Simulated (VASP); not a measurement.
# KTaO3 (Pm-3m) in VASP: notebook, part 2 of 2

VASP 6.6.1.

## Step 3: Single point, PBEsol (12.91 Å³/atom)

This run uses another cell than the first one, of 12.91 Å³/atom.

File INCAR:

```
PREC = Accurate
ENCUT = 600
EDIFF = 1E-6
ISMEAR = 0
SIGMA = 0.01
LREAL = F
LASPH = T
NELM = 120
ALGO = Normal
ISIF = 2
LWAVE = F
LCHARG = F
GGA = PS
NBANDS = 27
GGA_COMPAT = F
```

File KPOINTS:

```
Automatic mesh
0
Gamma
  8 8 8
```

File POSCAR:

```
KTaO3
1.0
    4.0117783750      0.0000000000      0.0000000000
    0.0000000000      4.0117783750      0.0000000000
    0.0000000000      0.0000000000      4.0117783750
K Ta O
1 1 3
Direct
    0.5000000000      0.5000000000      0.5000000000
    0.0000000000      0.0000000000      0.0000000000
    0.5000000000      0.0000000000      0.0000000000
    0.0000000000      0.5000000000      0.0000000000
    0.0000000000      0.0000000000      0.5000000000
```

Potentials or basis: VASP PAW PBE potentials, release 64 (K_sv, Ta_pv, O).

Started as:

```bash
$ cat potpaw_PBE.64/K_sv/POTCAR potpaw_PBE.64/Ta_pv/POTCAR potpaw_PBE.64/O/POTCAR > POTCAR
$ mpirun -np 1 vasp_std > vasp.out
```

OUTCAR:

```text
PREC = Accurate
   ENCUT = 600
   EDIFF = 1E-6
   ISMEAR = 0
   LREAL = F
   LASPH = T
   NELM = 120
   ISIF = 2
   GGA = PS

 ion  position               nearest neighbor table
   1  0.500  0.500  0.500-   3 2.84   4 2.84   5 2.84   3 2.84   4 2.84   3 2.84   5 2.84   3 2.84
                             4 2.84   5 2.84   4 2.84   5 2.84   2 3.47   2 3.47   2 3.47   2 3.47
   2  0.000  0.000  0.000-   3 2.01   4 2.01   5 2.01   5 2.01   4 2.01   3 2.01   1 3.47   1 3.47
                             1 3.47   1 3.47   1 3.47   1 3.47   1 3.47   1 3.47
   3  0.500  0.000  0.000-   2 2.01   2 2.01   1 2.84   1 2.84   1 2.84   1 2.84
[... 926 lines left out ...]
  -------------------------------------------------------------------------------------
  Total       -1.3449368     -1.3449368     -1.3449368     -0.0000000      0.0000000      0.0000000
  in kB      -33.3734921    -33.3734921    -33.3734921     -0.0000000      0.0000000      0.0000000
  external PRESSURE =     -33.3734921 kB  Pullay stress =       0.0000000 kB

 VOLUME and BASIS-vectors are now :
 -----------------------------------------------------------------------------
  energy-cutoff  :      600.00
  volume of cell :       64.57
      direct lattice vectors                 reciprocal lattice vectors
     4.011778375  0.000000000  0.000000000     0.249266013  0.000000000  0.000000000
     0.000000000  4.011778375  0.000000000     0.000000000  0.249266013  0.000000000
     0.000000000  0.000000000  4.011778375     0.000000000  0.000000000  0.249266013

 POSITION                                       TOTAL-FORCE (eV/Angst)
 -----------------------------------------------------------------------------------
      2.00589      2.00589      2.00589         0.000000      0.000000      0.000000
      0.00000      0.00000      0.00000         0.000000      0.000000      0.000000
      2.00589      0.00000      0.00000         0.000000      0.000000      0.000000
      0.00000      2.00589      0.00000         0.000000      0.000000      0.000000
      0.00000      0.00000      2.00589         0.000000      0.000000      0.000000
 -----------------------------------------------------------------------------------
    total drift:                                0.000000      0.000000     -0.000000

  FREE ENERGIE OF THE ION-ELECTRON SYSTEM (eV)
  ---------------------------------------------------
  free  energy   TOTEN  =       -42.9191388982 eV

  energy  without entropy=      -42.9191388982  energy(sigma->0) =      -42.91913890
```

OSZICAR:

```text
N       E                     dE             d eps       ncg     rms          rms(c)
DAV:   1     0.353407877519E+03    0.35341E+03   -0.22349E+04  1890   0.157E+03
DAV:   2    -0.283437700125E+02   -0.38175E+03   -0.36945E+03  2211   0.432E+02
DAV:   3    -0.498719402388E+02   -0.21528E+02   -0.21412E+02  2515   0.989E+01
DAV:   4    -0.507876509438E+02   -0.91571E+00   -0.91421E+00  3297   0.126E+01
DAV:   5    -0.507918032428E+02   -0.41523E-02   -0.41515E-02  2444   0.883E-01    0.327E+01
DAV:   6    -0.432289433655E+02    0.75629E+01   -0.31702E+01  2283   0.375E+01    0.128E+01
DAV:   7    -0.430086742183E+02    0.22027E+00   -0.18462E+00  2434   0.853E+00    0.903E+00
DAV:   8    -0.429418592576E+02    0.66815E-01   -0.42985E-01  2247   0.536E+00    0.283E+00
DAV:   9    -0.429213280061E+02    0.20531E-01   -0.36389E-02  2308   0.152E+00    0.451E-01
DAV:  10    -0.429192186151E+02    0.21094E-02   -0.16110E-02  2511   0.812E-01    0.993E-02
DAV:  11    -0.429191203701E+02    0.98245E-04   -0.13791E-03  2469   0.227E-01    0.304E-02
DAV:  12    -0.429191353189E+02   -0.14949E-04   -0.51950E-05  2462   0.606E-02    0.100E-02
DAV:  13    -0.429191389058E+02   -0.35869E-05   -0.77656E-06  2606   0.209E-02    0.505E-03
DAV:  14    -0.429191388982E+02    0.75920E-08   -0.88740E-07  1797   0.593E-03
   1 F= -.42919139E+02 E0= -.42919139E+02  d E =-.458562E-16
```

stdout:

```text
POSCAR found type information on POSCAR K TaO
 POSCAR found :  3 types and       5 ions
 scaLAPACK will be used
 -----------------------------------------------------------------------------
|                                                                             |
|                                                                             |
|     You enforced a specific xc type in the INCAR file but a different       |
|     I HOPE YOU KNOW WHAT YOU ARE DOING!                                     |
|                                                                             |
 -----------------------------------------------------------------------------

 LDA part: xc-table for (Slater+PW92), standard interpolation
 POSCAR, INCAR and KPOINTS ok, starting setup
 FFT: planning ... GRIDC
 FFT: planning ... GRID_SOFT
 FFT: planning ... GRID
 WAVECAR not read
 entering main loop
```

It took 83 s on 1 thread of Oxide Virtual Turin-like, shared host; peak memory 0.19 GiB.

What came out:

```
Free energy            : -42.9191 eV
Pressure               : -3.3 GPa
Band gap on the k mesh : 2.05 eV (least direct gap 2.68 eV)
```

Levels at points of the mesh, in eV from the valence-band top:
| k point | band 15 | band 16 | band 17 | band 18 | band 19 | band 20 | band 21 | band 22 | band 23 | band 24 |
| --- | --- | --- | --- | --- | --- | --- | --- | --- | --- | --- |
| (0.00, 0.00, 0.00) | -1.05 | -1.05 | -0.63 | -0.63 | -0.63 | 2.05 | 2.05 | 2.05 | 6.31 | 6.55 |
| (0.50, 0.00, 0.00) | -2.34 | -2.14 | -1.50 | -0.85 | -0.85 | 2.20 | 4.87 | 4.87 | 6.59 | 8.15 |
| (0.50, 0.50, 0.00) | -2.82 | -1.70 | -1.43 | -1.43 | -0.04 | 4.91 | 4.91 | 6.16 | 7.41 | 9.96 |
| (0.50, 0.50, 0.50) | -3.89 | -3.89 | 0.00 | 0.00 | 0.00 | 6.29 | 6.29 | 6.29 | 8.75 | 8.75 |

Caveat: the cell stands under tension; the PAW data sets were made with another functional, which shifts forces and pressure a little; spin-orbit coupling is left out, which moves the levels of the heavy elements. A k mesh can miss the band edges.
